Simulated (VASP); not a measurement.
# Re (P6_3/mmc) in VASP: further runs

The runs below take Re through single point, relaxation of cell and atoms, with PBEsol.

Program: VASP 6.6.1. These are calculated values, not measurements. Logs are shortened: lines on timing, memory, paths and dates and some standing lists are left out, and cuts for length are marked.

**1. The cell of the first run**

The structure is hexagonal, space group P6_3/mmc (No. 194). Conventional cell: a = 2.751 Å, b = 2.751 Å, c = 4.438 Å, α = 90.00°, β = 90.00°, γ = 120.00°. Within 3.6 Å of Re (site symmetry -6m2) lie 12 Re at 2.73 to 2.75 Å.

**2. Single point, PBEsol**

The input, INCAR:

```
  PREC = Accurate
  ENCUT = 520
  EDIFF = 1E-6
  ISMEAR = -1
  SIGMA = 0.02
  LREAL = False
  LASPH = True
  NELM = 60
  ALGO = Normal
  ISIF = 2
  LWAVE = False
  LCHARG = False
  GGA = PS
  NBANDS = 14
```

The input, KPOINTS:

```
Automatic mesh
0
Gamma
  11 11 6
```

The input, POSCAR:

```
Re
1.0
    2.7513831298      0.0000000000      0.0000000000
   -1.3756915649      2.3827676859      0.0000000000
    0.0000000000      0.0000000000      4.4381531916
Re
2
Direct
    0.3333333333      0.6666666667      0.2500000000
    0.6666666667      0.3333333333      0.7500000000
```

Potentials or basis: VASP PAW PBE potentials, release 64 (Re).

Command:

```
> cat potpaw_PBE.64/Re/POTCAR > POTCAR
> mpirun -np 1 vasp_std > vasp.out
```

OUTCAR:

```text
PREC = Accurate
   ENCUT = 520
   EDIFF = 1E-6
   ISMEAR = -1
   LREAL = False
   LASPH = True
   NELM = 60
   ISIF = 2
   GGA = PS

 ion  position               nearest neighbor table
   1  0.333  0.667  0.250-   2 2.73   2 2.73   2 2.73   2 2.73   2 2.73   2 2.73
   2  0.667  0.333  0.750-   1 2.73   1 2.73   1 2.73   1 2.73   1 2.73   1 2.73

  LATTYP: Found a hexagonal cell.
 ALAT       =     2.7513831298
 C/A-ratio  =     1.6130625879

  Lattice vectors:

 A1 = (   2.7513831298,   0.0000000000,   0.0000000000)
 A2 = (  -1.3756915649,   2.3827676859,   0.0000000000)
 A3 = (   0.0000000000,   0.0000000000,   4.4381531916)

Analysis of symmetry for initial positions (statically):
=====================================================================
 Subroutine PRICEL returns:
 Original cell was already a primitive cell.

 Routine SETGRP: Setting up the symmetry group for a
 hexagonal supercell.

 Subroutine GETGRP returns: Found 24 space group operations
 (whereof 12 operations were pure point group operations)
 out of a pool of 24 trial point group operations.

The static configuration has the point symmetry D_3d.
 The point group associated with its full space group is D_6h.

Analysis of symmetry for dynamics (positions and initial velocities):
=====================================================================
 Subroutine PRICEL returns:
 Original cell was already a primitive cell.

 Routine SETGRP: Setting up the symmetry group for a
 hexagonal supercell.

 Subroutine GETGRP returns: Found 24 space group operations
 (whereof 12 operations were pure point group operations)
 out of a pool of 24 trial point group operations.

The dynamic configuration has the point symmetry D_3d.
 The point group associated with its full space group is D_6h.

 Subroutine INISYM returns: Found 24 space group operations
 (whereof 12 operations are pure point group operations),
 and found     1 'primitive' translations

----------------------------------------------------------------------------------------

                                     Primitive cell

  volume of cell :      29.0961

  direct lattice vectors                    reciprocal lattice vectors
     2.751383130  0.000000000  0.000000000     0.363453562  0.209840012  0.000000000
    -1.375691565  2.382767686  0.000000000     0.000000000  0.419680024  0.000000000
     0.000000000  0.000000000  4.438153192     0.000000000  0.000000000  0.225318946

  length of vectors
     2.751383130  2.751383130  4.438153192     0.419680024  0.419680024  0.225318946

  position of ions in fractional coordinates (direct lattice)
     0.333333333  0.666666667  0.250000000
     0.666666667  0.333333333  0.750000000

  ion indices of the primitive-cell ions
   primitive index   ion index
                 1           1
                 2           2

----------------------------------------------------------------------------------------

 KPOINTS: Automatic mesh

Automatic generation of k-mesh.
 Grid dimensions read from file:
 generate k-points for:   11   11    6

 Generating k-lattice:

  Cartesian coordinates                     Fractional coordinates (reciprocal lattice)
     0.033041233  0.019076365  0.000000000     0.090909091  0.000000000  0.000000000
     0.000000000  0.038152729  0.000000000     0.000000000  0.090909091  0.000000000
     0.000000000  0.000000000  0.037553158     0.000000000  0.000000000  0.166666667

  Length of vectors
     0.038152729  0.038152729  0.037553158

  Shift w.r.t. Gamma in fractional coordinates (k-lattice)
     0.000000000  0.000000000  0.000000000

 Subroutine IBZKPT returns following result:
 ===========================================

 Found     64 irreducible k-points:

 Following reciprocal coordinates:
            Coordinates               Weight
  0.000000  0.000000  0.000000      1.000000
  0.090909  0.000000  0.000000      6.000000
  0.181818 -0.000000  0.000000      6.000000
  0.272727 -0.000000  0.000000      6.000000
  0.363636 -0.000000  0.000000      6.000000
  0.454545 -0.000000  0.000000      6.000000
[... 16 lines left out ...]
  0.090909  0.090909  0.166667     12.000000
  0.181818  0.090909  0.166667     24.000000
 [... further k-points ...]
   k-points           NKPTS =     64   k-points in BZ     NKDIM =     64   number of bands    NBANDS=     14
   number of dos      NEDOS =    301   number of ions     NIONS =      2
   total plane-waves  NPLWV =  14400
   dimension x,y,z NGX =    20 NGY =   20 NGZ =   36
   dimension x,y,z NGXF=    40 NGYF=   40 NGZF=   72
   ions per type =               2
   NGX,Y,Z   is equivalent  to a cutoff of  12.08, 12.08, 13.49 a.u.
   NGXF,Y,Z  is equivalent  to a cutoff of  24.17, 24.17, 26.97 a.u.
 SYSTEM =  unknown system
   PREC   = accura    normal or accurate (medium, high low for compatibility)
   ISTART =      0    job   : 0-new  1-cont  2-samecut
   ICHARG =      2    charge: 1-file 2-atom 10-const
   ISPIN  =      1    spin polarized calculation?
   LNONCOLLINEAR =      F non collinear calculations
   LSORBIT =      F    spin-orbit coupling
   LASPH  =      T    aspherical Exc in radial PAW
   ENCUT  =  520.0 eV  38.22 Ry    6.18 a.u.   5.12  5.12  8.25*2*pi/ulx,y,z
   NELM   =     60;   NELMIN=  2; NELMDL= -5     # of ELM steps
   EDIFF  = 0.1E-05   stopping-criterion for ELM
   LREAL  =      F    real-space projection
   EDIFFG = 0.1E-04   stopping-criterion for IOM
   NSW    =      0    number of steps for IOM
   IBRION =     -1    ionic relax: 0-MD 1-quasi-New 2-CG
   NFREE  =      0    steps in history (QN), initial steepest desc. (CG)
   ISIF   =      2    stress and relaxation
   ISYM   =      2    0-nonsym 1-usesym 2-fastsym
   POTIM  = 0.5000    time-step for ionic-motion
   TEBEG  =    0.0;   TEEND  =   0.0 temperature during run
   PSTRESS=    0.0 pullay stress
   NELECT =      14.0000    total number of electrons
   NUPDOWN=      -1.0000    fix difference up-down
   EMIN   =  10.00;   EMAX   =-10.00  energy-range for DOS
   EFERMI =   0.00;   METHOD = LEGACY
   ISMEAR =    -1;   SIGMA  =   0.02  broadening in eV -4-tet -1-fermi 0-gaus
   EFERMI_NEDOS =   21; number of points for ismear=-14 and -15
   IALGO  =     38    algorithm
   IMIX   =      4    mixing-type and parameters
     AMIX     =   0.40;   BMIX     =  1.00
     AMIX_MAG =   1.60;   BMIX_MAG =  1.00
  volume/ion in A,a.u.               =      14.55        98.18
  Fermi-wavevector in a.u.,A,eV,Ry     =   1.282840  2.424216 22.390814  1.645678
  Thomas-Fermi vector in A             =   2.415128
   LORBIT       =      0    0 simple, 1 ext, 2 COOP (PROOUT), +10 PAW based schemes
   GGA     = PS    functional components
   LHFCALC =     F    Hartree Fock is set to
   AEXX    =    0.0000 exact exchange contribution
   IVDW    =     0    specifies the selected vdW correction
   LEPSILON=     F    determine dielectric tensor
   LRPA    =     F    only Hartree local field effects (RPA)
 non-spin polarized calculation
  energy-cutoff  :      520.00
  volume of cell :       29.10
 maximum number of plane-waves:       793
   NGX = 11   NGY = 11   NGZ = 17

 number of electron      14.0000001 magnetization

 Free energy of the ion-electron system (eV)
  ---------------------------------------------------
  ext. energy  EPLUGINS =         0.00000000
  ---------------------------------------------------
  free energy    TOTEN  =       -26.73489093 eV

  energy without entropy =      -26.73360162  energy(sigma->0) =      -26.73424628

 E-fermi :   7.8726     XC(G=0): -13.8813

 val. band max:        7.8412048655   @ k =   0.1818  -0.0000   0.1667
 cond. band min:       7.9141493465   @ k =   0.3636   0.1818   0.3333
 fundamental gap:      0.0729444810
 Fermi energy:         7.8726336645

 k-point     1 :       0.0000    0.0000    0.0000
  band No.  band energies     occupation
      1      -2.1189      2.00000
      2       1.1339      2.00000
      3       6.2412      2.00000
      4       6.2412      2.00000
      5       6.2581      2.00000
      6       7.0997      2.00000
      7       7.0997      2.00000
      8       8.0340      0.00063
      9       8.0340      0.00063
     10       8.5069      0.00000
     11      11.2805      0.00000
     12      11.2805      0.00000
     13      18.0197      0.00000
     14      22.0389      0.00000

 k-point     2 :       0.0909    0.0000    0.0000
  band No.  band energies     occupation
      1      -1.7786      2.00000
      2       1.4509      2.00000
      3       5.5991      2.00000
      4       6.5556      2.00000
      5       6.7521      2.00000
      6       6.9129      2.00000
      7       7.2270      2.00000
      8       7.3968      2.00000
      9       7.7771      1.98330
     10       7.9963      0.00411
     11      11.4541      0.00000
     12      12.6198      0.00000
     13      17.9989      0.00000
     14      22.7885      0.00000

 k-point     3 :       0.1818   -0.0000    0.0000
  band No.  band energies     occupation
      1      -0.8407      2.00000
      2       2.2002      2.00000
      3       4.9180      2.00000
      4       5.5595      2.00000
      5       6.2917      2.00000
      6       7.2073      2.00000
      7       7.4688      2.00000
      8       7.5657      2.00000
      9       7.6162      1.99999
     10       8.2519      0.00000
     11      11.7938      0.00000
     12      14.8574      0.00000
     13      17.7889      0.00000
     14      24.2825      0.00000
[... 324 lines left out ...]
 k-point    23 :       0.0909    0.0909    0.1667
  band No.  band energies     occupation
      1      -0.8344      2.00000
      2       2.0668      2.00000
      3       5.0891      2.00000
      4       5.3267      2.00000
      5       6.2611      2.00000
      6       6.7808      2.00000
      7       7.0114      2.00000
      8       7.5885      2.00000
      9       8.3380      0.00000
     10       8.3862      0.00000
     11      11.5584      0.00000
     12      13.3664      0.00000
     13      19.2862      0.00000
     14      23.4873      0.00000

 k-point    24 :       0.1818    0.0909    0.1667
  band No.  band energies     occupation
      1       0.2279      2.00000
      2       2.8634      2.00000
      3       4.2403      2.00000
      4       4.5821      2.00000
      5       5.8759      2.00000
      6       6.5764      2.00000
      7       7.1922      2.00000
      8       8.1599      0.00000
      9       8.8804      0.00000
     10       9.2832      0.00000
     11      11.6992      0.00000
     12      14.7993      0.00000
     13      19.1842      0.00000
     14      23.9576      0.00000

 [... further k-points ...]

------------------------ aborting loop because EDIFF is reached ----------------------------------------

  FORCE on cell =-STRESS in cart. coord.  units (eV):
  Direction    XX          YY          ZZ          XY          YZ          ZX
  --------------------------------------------------------------------------------------
  -------------------------------------------------------------------------------------
  Total        0.0216109      0.0216109     -0.0085282      0.0000000      0.0000000     -0.0000000
  in kB        1.1900057      1.1900057     -0.4696060      0.0000000      0.0000000     -0.0000000
  external PRESSURE =       0.6368018 kB  Pullay stress =       0.0000000 kB

 VOLUME and BASIS-vectors are now :
 -----------------------------------------------------------------------------
  energy-cutoff  :      520.00
  volume of cell :       29.10
      direct lattice vectors                 reciprocal lattice vectors
     2.751383130  0.000000000  0.000000000     0.363453562  0.209840012  0.000000000
    -1.375691565  2.382767686  0.000000000     0.000000000  0.419680024  0.000000000
     0.000000000  0.000000000  4.438153192     0.000000000  0.000000000  0.225318946

 POSITION                                       TOTAL-FORCE (eV/Angst)
 -----------------------------------------------------------------------------------
     -0.00000      1.58851      1.10954         0.000000      0.000000      0.000000
      1.37569      0.79426      3.32861        -0.000000      0.000000      0.000000
 -----------------------------------------------------------------------------------
    total drift:                               -0.000000      0.000000     -0.000000

  FREE ENERGIE OF THE ION-ELECTRON SYSTEM (eV)
  ---------------------------------------------------
  free  energy   TOTEN  =       -26.7348909277 eV

  energy  without entropy=      -26.7336016249  energy(sigma->0) =      -26.73424628
```

Run time: 12 s. Hardware: 1 thread of AMD EPYC 9R45 (Zen 5), shared host; peak memory 0.12 GiB.

Results:

```yaml
Free_energy: -26.7349 eV
Pressure: 0.1 GPa
Band_gap_on_the_k_mesh: zero (bands 7 and 8 overlap by 3.13 eV)
```

Caveat: the PAW data sets were made with another functional, which shifts forces and pressure a little; spin-orbit coupling is left out, which moves the levels of the heavy elements.

(Continued in part 2 of 2.)

The gap in the log of VASP goes by the Fermi energy; the results here count the filled bands.